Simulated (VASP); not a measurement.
# MnO (P6_3mc) in VASP: a series of runs

MnO is run at these levels: r2SCAN+U; tasks: relaxation of shape and atoms at fixed volume, single point.

Program: VASP 6.6.1. These are calculated values, not measurements. Logs are shortened: lines on timing, memory, paths and dates and some standing lists are left out, and cuts for length are marked.

### Step 1. The cell of the first run

The structure is hexagonal, space group P6_3mc (No. 186). The conventional cell has a = 3.454 Å, b = 3.454 Å, c = 5.346 Å, α = 90.00°, β = 90.00°, γ = 120.00°. Within 2.7 Å of Mn (site symmetry 3m) lie 4 O at 2.08 to 2.10 Å. Within 2.7 Å of O (site symmetry 3m) lie 4 Mn at 2.08 to 2.10 Å.

### Step 2. Relaxation of shape and atoms at fixed volume, r2SCAN+U, collinear spin, ferromagnetic start (13.81 Å³/atom)

The input, POSCAR:

```
MnO
1.0
    3.4540822605      0.0000000000      0.0000000000
   -1.7270411303      2.9913229843      0.0000000000
    0.0000000000      0.0000000000      5.3462444455
Mn O
2 2
Direct
    0.3333333333      0.6666666667     -0.0028367260
    0.6666666667      0.3333333333      0.4971632740
    0.3333333333      0.6666666667      0.3892667260
    0.6666666667      0.3333333333      0.8892667260
```

The input, INCAR.step1:

```
PREC = Accurate
ENCUT = 660
ISMEAR = 0
SIGMA = 0.05
LREAL = False
LASPH = True
NELM = 200
ISPIN = 2
MAGMOM = 4.53 4.53 0.17 0.17
LMAXMIX = 4
LDAU = True
LDAUTYPE = 2
LDAUL = 2 -1
LDAUU = 1.9 0
LDAUJ = 0 0
GGA = PE
ALGO = Normal
EDIFF = 1E-5
LWAVE = True
LCHARG = False
GGA_COMPAT = False
IBRION = 2
ISIF = 3
EDIFFG = -0.005
NELMIN = 4
NSW = 100
```

The input, INCAR.step2:

```
PREC = Accurate
ENCUT = 660
EDIFF = 1E-7
ISMEAR = 0
SIGMA = 0.05
LREAL = False
LASPH = True
NELM = 200
ALGO = Normal
ISIF = 4
LWAVE = False
LCHARG = False
ISPIN = 2
MAGMOM = 4.53 4.53 0.17 0.17
LORBIT = 11
LMAXMIX = 4
LDAU = True
LDAUTYPE = 2
LDAUL = 2 -1
LDAUU = 1.9 0
LDAUJ = 0 0
LDAUPRINT = 1
METAGGA = R2SCAN
LMIXTAU = True
IBRION = 2
NSW = 60
EDIFFG = -0.01
ISTART = 1
GGA_COMPAT = False
NELMIN = 4
```

The input, KPOINTS:

```
regular mesh
0
Gamma
  8 8 4
```

Potentials or basis: VASP PAW PBE potentials, release 64 (Mn_pv, O).

The run is started by

```sh
cat potpaw_PBE.64/Mn_pv/POTCAR potpaw_PBE.64/O/POTCAR > POTCAR
cp INCAR.step1 INCAR
mpirun -np 1 vasp_std > vasp.out
cp INCAR.step2 INCAR
mpirun -np 1 vasp_std > vasp.out
```

OUTCAR:

```text
PREC = Accurate
   ENCUT = 660
   EDIFF = 1E-7
   ISMEAR = 0
   LREAL = False
   LASPH = True
   NELM = 200
   ISIF = 4
   ISPIN = 2
   LORBIT = 11
   METAGGA = R2SCAN
   IBRION = 2
   NSW = 60
   EDIFFG = -0.01
   ISTART = 1
   NELMIN = 4

 ion  position               nearest neighbor table
   1  0.333  0.667  0.997-   4 2.08   4 2.08   4 2.08   3 2.10
   2  0.667  0.333  0.497-   3 2.08   3 2.08   3 2.08   4 2.10
   3  0.333  0.667  0.389-   2 2.08   2 2.08   2 2.08   1 2.10
   4  0.667  0.333  0.889-   1 2.08   1 2.08   1 2.08   2 2.10

  LATTYP: Found a hexagonal cell.
 ALAT       =     3.4540822605
 C/A-ratio  =     1.5478046098

  Lattice vectors:

 A1 = (   3.4540822605,   0.0000000000,   0.0000000000)
 A2 = (  -1.7270411303,   2.9913229843,   0.0000000000)
 A3 = (   0.0000000000,   0.0000000000,   5.3462444455)

Analysis of symmetry for initial positions (statically):
=====================================================================
 Subroutine PRICEL returns:
 Original cell was already a primitive cell.

 Routine SETGRP: Setting up the symmetry group for a
 hexagonal supercell.

 Subroutine GETGRP returns: Found 12 space group operations
 (whereof  6 operations were pure point group operations)
 out of a pool of 24 trial point group operations.

The static configuration has the point symmetry C_3v.
 The point group associated with its full space group is C_6v.

Analysis of symmetry for dynamics (positions and initial velocities):
=====================================================================
 Subroutine PRICEL returns:
 Original cell was already a primitive cell.

 Routine SETGRP: Setting up the symmetry group for a
 hexagonal supercell.

 Subroutine GETGRP returns: Found 12 space group operations
 (whereof  6 operations were pure point group operations)
 out of a pool of 24 trial point group operations.

The dynamic configuration has the point symmetry C_3v.
 The point group associated with its full space group is C_6v.

Analysis of structural, dynamic, and magnetic symmetry:
=====================================================================
 Subroutine PRICEL returns:
 Original cell was already a primitive cell.

 Routine SETGRP: Setting up the symmetry group for a
 hexagonal supercell.

 Subroutine GETGRP returns: Found 12 space group operations
 (whereof  6 operations were pure point group operations)
 out of a pool of 24 trial point group operations.

The overall configuration has the point symmetry C_3v.
 The point group associated with its full space group is C_6v.

 Subroutine INISYM returns: Found 12 space group operations
 (whereof  6 operations are pure point group operations),
 and found     1 'primitive' translations

----------------------------------------------------------------------------------------

                                     Primitive cell

  volume of cell :      55.2389

  direct lattice vectors                    reciprocal lattice vectors
[... 133 lines left out ...]
   NGX = 15   NGY = 15   NGZ = 23

--------------------------------------- Ionic step        1  -------------------------------------------

 number of electron      38.0000015 magnetization      10.0000006

 Free energy of the ion-electron system (eV)
  ---------------------------------------------------
  ext. energy  EPLUGINS =         0.00000000
  ---------------------------------------------------
  free energy    TOTEN  =       -47.89405947 eV

  energy without entropy =      -47.89394750  energy(sigma->0) =      -47.89400349

------------------------ aborting loop because EDIFF is reached ----------------------------------------

  FORCE on cell =-STRESS in cart. coord.  units (eV):
  Direction    XX          YY          ZZ          XY          YZ          ZX
  --------------------------------------------------------------------------------------
  -------------------------------------------------------------------------------------
  Total       -0.1515729     -0.1515729     -0.2023816      0.0000000      0.0000000      0.0000000
  in kB       -4.3963002     -4.3963002     -5.8699818      0.0000000      0.0000000      0.0000000
  external PRESSURE =      -4.8875274 kB  Pullay stress =       0.0000000 kB
[... 57 lines left out ...]
  FREE ENERGIE OF THE ION-ELECTRON SYSTEM (eV)
  ---------------------------------------------------
  free  energy   TOTEN  =       -47.8940929744 eV

  energy  without entropy=      -47.8939809981  energy(sigma->0) =      -47.89403699

atom =   1  type =  1  l = 2

 onsite density matrix

spin component  1

  0.9464  0.0000  0.0000  0.0006 -0.0000
  0.0000  0.9438 -0.0000 -0.0000  0.0006
  0.0000 -0.0000  0.9474  0.0000 -0.0000
  0.0006 -0.0000  0.0000  0.9438 -0.0000
 -0.0000  0.0006 -0.0000 -0.0000  0.9464

spin component  2

  0.0503  0.0000  0.0000  0.0160 -0.0000
  0.0000  0.0304 -0.0000 -0.0000  0.0160
  0.0000 -0.0000  0.0635  0.0000 -0.0000
  0.0160 -0.0000  0.0000  0.0304 -0.0000
 -0.0000  0.0160 -0.0000 -0.0000  0.0503

 occupancies and eigenvectors

  o =  0.0215  v =  0.0000  0.0000  0.0000  0.0000  0.0000  0.1764 -0.8147  0.0000 -0.3183  0.4515      0.0000  0.0000  0.0000  0.0000  0.0000  0.0000  0.0000  0.0000  0.0000  0.0000
  o =  0.0215  v =  0.0000  0.0000  0.0000  0.0000  0.0000  0.4515  0.3183 -0.0000 -0.8147 -0.1764      0.0000  0.0000  0.0000  0.0000  0.0000  0.0000  0.0000  0.0000  0.0000  0.0000
  o =  0.0592  v =  0.0000  0.0000  0.0000  0.0000  0.0000  0.3184  0.4515  0.0000  0.1765  0.8146      0.0000  0.0000  0.0000  0.0000  0.0000  0.0000  0.0000  0.0000  0.0000  0.0000
  o =  0.0592  v =  0.0000  0.0000  0.0000  0.0000  0.0000  0.8146 -0.1765 -0.0000  0.4515 -0.3184      0.0000  0.0000  0.0000  0.0000  0.0000  0.0000  0.0000  0.0000  0.0000  0.0000
  o =  0.0635  v =  0.0000  0.0000  0.0000  0.0000  0.0000  0.0000 -0.0000  1.0000  0.0000 -0.0000      0.0000  0.0000  0.0000  0.0000  0.0000  0.0000  0.0000  0.0000  0.0000  0.0000
  o =  0.9437  v =  0.0725 -0.9127  0.0000 -0.3568  0.1854  0.0000  0.0000  0.0000  0.0000  0.0000      0.0000  0.0000  0.0000  0.0000  0.0000  0.0000  0.0000  0.0000  0.0000  0.0000
  o =  0.9437  v = -0.1854 -0.3568  0.0000  0.9127  0.0725  0.0000  0.0000  0.0000  0.0000  0.0000      0.0000  0.0000  0.0000  0.0000  0.0000  0.0000  0.0000  0.0000  0.0000  0.0000
  o =  0.9466  v = -0.3568 -0.1854 -0.0000 -0.0725 -0.9127  0.0000  0.0000  0.0000  0.0000  0.0000      0.0000  0.0000  0.0000  0.0000  0.0000  0.0000  0.0000  0.0000  0.0000  0.0000
  o =  0.9466  v =  0.9127 -0.0725 -0.0000  0.1854 -0.3568  0.0000  0.0000  0.0000  0.0000  0.0000      0.0000  0.0000  0.0000  0.0000  0.0000  0.0000  0.0000  0.0000  0.0000  0.0000
  o =  0.9474  v =  0.0000 -0.0000  1.0000  0.0000 -0.0000  0.0000  0.0000  0.0000  0.0000  0.0000      0.0000  0.0000  0.0000  0.0000  0.0000  0.0000  0.0000  0.0000  0.0000  0.0000

atom =   2  type =  1  l = 2

 onsite density matrix

spin component  1

  0.9464 -0.0000  0.0000 -0.0006 -0.0000
 -0.0000  0.9438  0.0000 -0.0000 -0.0006
  0.0000  0.0000  0.9474 -0.0000 -0.0000
 -0.0006 -0.0000 -0.0000  0.9438  0.0000
 -0.0000 -0.0006 -0.0000  0.0000  0.9464

spin component  2

  0.0503 -0.0000  0.0000 -0.0160 -0.0000
 -0.0000  0.0304  0.0000 -0.0000 -0.0160
  0.0000  0.0000  0.0635 -0.0000 -0.0000
 -0.0160 -0.0000 -0.0000  0.0304  0.0000
 -0.0000 -0.0160 -0.0000  0.0000  0.0503

 occupancies and eigenvectors

  o =  0.0215  v =  0.0000  0.0000  0.0000  0.0000  0.0000  0.1764  0.8147  0.0000  0.3182  0.4515      0.0000  0.0000  0.0000  0.0000  0.0000  0.0000  0.0000  0.0000  0.0000  0.0000
  o =  0.0215  v =  0.0000  0.0000  0.0000  0.0000  0.0000  0.4515 -0.3182 -0.0000  0.8147 -0.1764      0.0000  0.0000  0.0000  0.0000  0.0000  0.0000  0.0000  0.0000  0.0000  0.0000
  o =  0.0592  v =  0.0000  0.0000  0.0000  0.0000  0.0000  0.3177 -0.4516  0.0000 -0.1761  0.8149      0.0000  0.0000  0.0000  0.0000  0.0000  0.0000  0.0000  0.0000  0.0000  0.0000
  o =  0.0592  v =  0.0000  0.0000  0.0000  0.0000  0.0000  0.8149  0.1761 -0.0000 -0.4516 -0.3177      0.0000  0.0000  0.0000  0.0000  0.0000  0.0000  0.0000  0.0000  0.0000  0.0000
  o =  0.0635  v =  0.0000  0.0000  0.0000  0.0000  0.0000  0.0000  0.0000  1.0000 -0.0000 -0.0000      0.0000  0.0000  0.0000  0.0000  0.0000  0.0000  0.0000  0.0000  0.0000  0.0000
  o =  0.9437  v =  0.0725  0.9127  0.0000  0.3568  0.1854  0.0000  0.0000  0.0000  0.0000  0.0000      0.0000  0.0000  0.0000  0.0000  0.0000  0.0000  0.0000  0.0000  0.0000  0.0000
  o =  0.9437  v = -0.1854  0.3568  0.0000 -0.9127  0.0725  0.0000  0.0000  0.0000  0.0000  0.0000      0.0000  0.0000  0.0000  0.0000  0.0000  0.0000  0.0000  0.0000  0.0000  0.0000
  o =  0.9466  v = -0.3569  0.1854 -0.0000  0.0725 -0.9127  0.0000  0.0000  0.0000  0.0000  0.0000      0.0000  0.0000  0.0000  0.0000  0.0000  0.0000  0.0000  0.0000  0.0000  0.0000
  o =  0.9466  v =  0.9127  0.0725 -0.0000 -0.1854 -0.3569  0.0000  0.0000  0.0000  0.0000  0.0000      0.0000  0.0000  0.0000  0.0000  0.0000  0.0000  0.0000  0.0000  0.0000  0.0000
  o =  0.9474  v =  0.0000  0.0000  1.0000 -0.0000 -0.0000  0.0000  0.0000  0.0000  0.0000  0.0000      0.0000  0.0000  0.0000  0.0000  0.0000  0.0000  0.0000  0.0000  0.0000  0.0000

--------------------------------------- Ionic step        3  -------------------------------------------

 number of electron      38.0000014 magnetization      10.0000006

 Free energy of the ion-electron system (eV)
  ---------------------------------------------------
  ext. energy  EPLUGINS =         0.00000000
  ---------------------------------------------------
  free energy    TOTEN  =       -47.89417039 eV

  energy without entropy =      -47.89405840  energy(sigma->0) =      -47.89411440

 E-fermi :   4.6685     XC(G=0): -10.9721

 val. band max:        4.6682897119   @ k =   0.0000   0.0000   0.0000
 cond. band min:       5.1841765916   @ k =   0.1250   0.0000   0.0000
 fundamental gap:      0.5158868797
 Fermi energy:         4.6684520509

 spin component 1

 k-point     1 :       0.0000    0.0000    0.0000
  band No.  band energies     occupation
      1     -47.4893      1.00000
      2     -47.4591      1.00000
      3     -47.4430      1.00000
      4     -47.4430      1.00000
      5     -47.4376      1.00000
      6     -47.4376      1.00000
[... 1514 lines left out ...]
  FREE ENERGIE OF THE ION-ELECTRON SYSTEM (eV)
  ---------------------------------------------------
  free  energy   TOTEN  =       -47.8941703932 eV

  energy  without entropy=      -47.8940583982  energy(sigma->0) =      -47.89411440

 reached required accuracy - stopping structural energy minimisation

 total charge

# of ion       s       p       d       tot
------------------------------------------
    1        0.235   6.203   4.933  11.371
    2        0.235   6.203   4.933  11.371
    3        1.551   3.489   0.000   5.040
    4        1.551   3.489   0.000   5.040
--------------------------------------------------
tot          3.572  19.383   9.866  32.822

 magnetization (x)

# of ion       s       p       d       tot
------------------------------------------
    1        0.032   0.049   4.495   4.576
    2        0.032   0.049   4.495   4.576
    3        0.018   0.121   0.000   0.139
    4        0.018   0.121   0.000   0.139
--------------------------------------------------
tot          0.100   0.341   8.990   9.431
```

It took 78 min on 1 thread of Intel Xeon 8259CL, shared host; peak memory 0.31 GiB.

Results:

```
Free energy                                           : -47.8942 eV
Energy gained by relaxing                             : 0.0 meV/atom
Ionic steps                                           : 3
Pressure after relaxing                               : -0.5 GPa
Largest force after relaxing                          : 0.008 eV/Å
Band gap on the k mesh                                : zero (filled and empty bands touch)
Net moment                                            : 10.00 μB per cell
Site moments                                          : Mn +4.58; O +0.14 μB
Valence electrons inside the program's atomic spheres : Mn 11.37; O 5.04
```

Forces in eV/Å, atoms in the order of the input:
```
Mn   0.000  0.000 -0.008
Mn   0.000  0.000 -0.008
O    0.000  0.000  0.008
O    0.000  0.000  0.008
```

The path:
```
step  energy change (eV)  largest force (eV/Å)  pressure (GPa)  volume (Å³)
   1              0.0000                0.0106           -0.49        55.24
   2              0.0000                0.0101           -0.50        55.24
   3             -0.0001                0.0078           -0.52        55.24
```

Final structure:
```
Mn O
1.0
     3.45691    0.00000    0.00000
    -1.72845    2.99377    0.00000
     0.00000    0.00000    5.33751
Mn O
2 2
Direct
  0.33333 0.66667 0.99678
  0.66667 0.33333 0.49678
  0.33333 0.66667 0.38965
  0.66667 0.33333 0.88965
```

Levels at points of the mesh, in eV from the Fermi level:
Spin up:
```csv
k point,band 21,band 22,band 23,band 24,band 25,band 26,band 27,band 28
"(0.00, 0.00, 0.00)",-0.76,-0.63,-0.37,0.00,0.00,4.60,6.60,12.09
"(0.50, 0.00, 0.00)",-2.30,-2.25,-1.08,-1.05,4.88,5.19,6.84,8.25
"(0.00, 0.00, 0.50)",-0.39,-0.39,-0.39,-0.39,2.06,2.06,9.55,9.55
"(0.50, 0.00, 0.50)",-1.57,-1.57,-1.26,-1.26,4.74,4.74,7.15,7.15
```
Spin down:
```tsv
k point	band 10	band 11	band 12	band 13	band 14	band 15	band 16	band 17	band 18	band 19
(0.00, 0.00, 0.00)	-4.07	-4.07	-4.06	-4.06	-3.66	0.93	3.57	3.57	3.94	4.49
(0.50, 0.00, 0.00)	-5.00	-4.44	-4.04	-3.83	-3.83	2.36	3.09	3.32	3.87	4.03
(0.00, 0.00, 0.50)	-4.89	-4.08	-4.08	-4.08	-4.08	3.04	3.04	4.14	4.14	4.14
(0.50, 0.00, 0.50)	-5.57	-3.95	-3.95	-3.91	-3.91	3.01	3.01	4.07	4.07	4.27
```

Eigenvalues of the final occupation matrices:
| site | spin | trace | eigenvalues |
| --- | --- | --- | --- |
| site 1 d | 1 | 4.73 | 0.94 0.94 0.95 0.95 0.95 |
| site 1 d | 2 | 0.22 | 0.02 0.02 0.06 0.06 0.06 |
| site 2 d | 1 | 4.73 | 0.94 0.94 0.95 0.95 0.95 |
| site 2 d | 2 | 0.22 | 0.02 0.02 0.06 0.06 0.06 |

Caveat: the PAW data sets were made with another functional, which shifts forces and pressure a little; the run started ferromagnetic, and an antiferromagnetic order may lie lower in energy. The state reached can hang on the start; a lower one may exist.

### Step 3. Single point, r2SCAN+U, collinear spin, ferromagnetic start (13.75 Å³/atom)

This run uses another cell than the first one, of 13.75 Å³/atom.

The input, POSCAR:

```
MnO
1.0
    3.4493120845      0.0000000000      0.0000000000
   -1.7246560423      2.9871918908      0.0000000000
    0.0000000000      0.0000000000      5.3388611452
Mn O
2 2
Direct
    0.3333333333      0.6666666667     -0.0028367260
    0.6666666667      0.3333333333      0.4971632740
    0.3333333333      0.6666666667      0.3892667260
    0.6666666667      0.3333333333      0.8892667260
```

The input, INCAR.step1:

```
  ALGO = Normal
  EDIFF = 1E-4
  ENCUT = 520
  GGA = PE
  ISMEAR = 0
  ISPIN = 2
  LASPH = T
  LCHARG = F
  LDAU = T
  LDAUJ = 0 0
  LDAUL = 2 -1
  LDAUTYPE = 2
  LDAUU = 1.9 0
  LMAXMIX = 4
  LREAL = F
  LWAVE = T
  MAGMOM = 4.52 4.52 0.18 0.18
  NBANDS = 31
  NELM = 150
  PREC = Accurate
  SIGMA = 0.05
```

The input, INCAR.step2:

```
  ALGO = Normal
  EDIFF = 1E-7
  ENCUT = 520
  ISIF = 2
  ISMEAR = 0
  ISPIN = 2
  ISTART = 1
  LASPH = T
  LCHARG = F
  LDAU = T
  LDAUJ = 0 0
  LDAUL = 2 -1
  LDAUPRINT = 1
  LDAUTYPE = 2
  LDAUU = 1.9 0
  LMAXMIX = 4
  LMIXTAU = T
  LORBIT = 11
  LREAL = F
  LWAVE = F
  MAGMOM = 4.52 4.52 0.18 0.18
  METAGGA = R2SCAN
  NBANDS = 31
  NELM = 150
  PREC = Accurate
  SIGMA = 0.05
```

The input, KPOINTS:

```
k-points
0
Gamma
  8 8 4
```

Potentials or basis: VASP PAW PBE potentials, release 64 (Mn_pv, O).

The run is started by

```sh
cat potpaw_PBE.64/Mn_pv/POTCAR potpaw_PBE.64/O/POTCAR > POTCAR
cp INCAR.step1 INCAR
mpirun -np 1 vasp_std > vasp.out
cp INCAR.step2 INCAR
mpirun -np 1 vasp_std > vasp.out
```

It took 3.1 min on 1 thread of Intel Xeon 6975P-C (Granite Rapids), shared host; peak memory 0.25 GiB.

The run converged. Its results:

- Free energy: -47.8803 eV
- Pressure: 0.3 GPa
- Band gap on the k mesh: zero (filled and empty bands touch)
- Net moment: 10.00 μB per cell
- Site moments: Mn +4.58; O +0.14 μB
- Valence electrons inside the program's atomic spheres: Mn 11.38; O 5.04

Forces in eV/Å, atoms in the order of the input:
```
Mn   0.000  0.000 -0.003
Mn   0.000  0.000 -0.003
O    0.000  0.000  0.003
O    0.000  0.000  0.003
```

Stress tensor (GPa, compression positive):
```
0.35 0.00 0.00
0.00 0.35 0.00
0.00 0.00 0.26
```

Levels at points of the mesh, in eV from the Fermi level:
Spin up:
| k point | band 20 | band 21 | band 22 | band 23 | band 24 | band 25 | band 26 | band 27 | band 28 | band 29 |
| --- | --- | --- | --- | --- | --- | --- | --- | --- | --- | --- |
| (0.00, 0.00, 0.00) | -0.77 | -0.77 | -0.63 | -0.38 | 0.00 | 0.00 | 4.60 | 6.58 | 12.12 | 12.12 |
| (0.50, 0.00, 0.00) | -2.79 | -2.31 | -2.25 | -1.08 | -1.06 | 4.89 | 5.19 | 6.82 | 8.28 | 9.93 |
| (0.00, 0.00, 0.50) | -1.64 | -0.39 | -0.39 | -0.39 | -0.39 | 2.05 | 2.05 | 9.53 | 9.53 | 12.23 |
| (0.50, 0.00, 0.50) | -2.82 | -1.57 | -1.57 | -1.28 | -1.28 | 4.74 | 4.74 | 7.16 | 7.16 | 10.96 |
Spin down:
```tsv
k point	band 10	band 11	band 12	band 13	band 14	band 15	band 16	band 17	band 18	band 19
(0.00, 0.00, 0.00)	-4.10	-4.10	-4.09	-4.09	-3.71	0.93	3.55	3.55	3.91	4.48
(0.50, 0.00, 0.00)	-5.04	-4.48	-4.07	-3.87	-3.86	2.33	3.07	3.30	3.87	4.01
(0.00, 0.00, 0.50)	-4.93	-4.11	-4.11	-4.11	-4.11	3.03	3.03	4.13	4.13	4.13
(0.50, 0.00, 0.50)	-5.61	-3.98	-3.98	-3.95	-3.95	2.99	2.99	4.05	4.05	4.26
```

Eigenvalues of the final occupation matrices:
| site | spin | trace | eigenvalues |
| --- | --- | --- | --- |
| site 1 d | 1 | 4.73 | 0.94 0.94 0.95 0.95 0.95 |
| site 1 d | 2 | 0.23 | 0.02 0.02 0.06 0.06 0.06 |
| site 2 d | 1 | 4.73 | 0.94 0.94 0.95 0.95 0.95 |
| site 2 d | 2 | 0.23 | 0.02 0.02 0.06 0.06 0.06 |

Caveat: the PAW data sets were made with another functional, which shifts forces and pressure a little; the run started ferromagnetic, and an antiferromagnetic order may lie lower in energy. The state reached can hang on the start; a lower one may exist.

(Part 1 of 2 ends here.)

The gap in the log of VASP goes by the Fermi energy; the results here count the filled bands.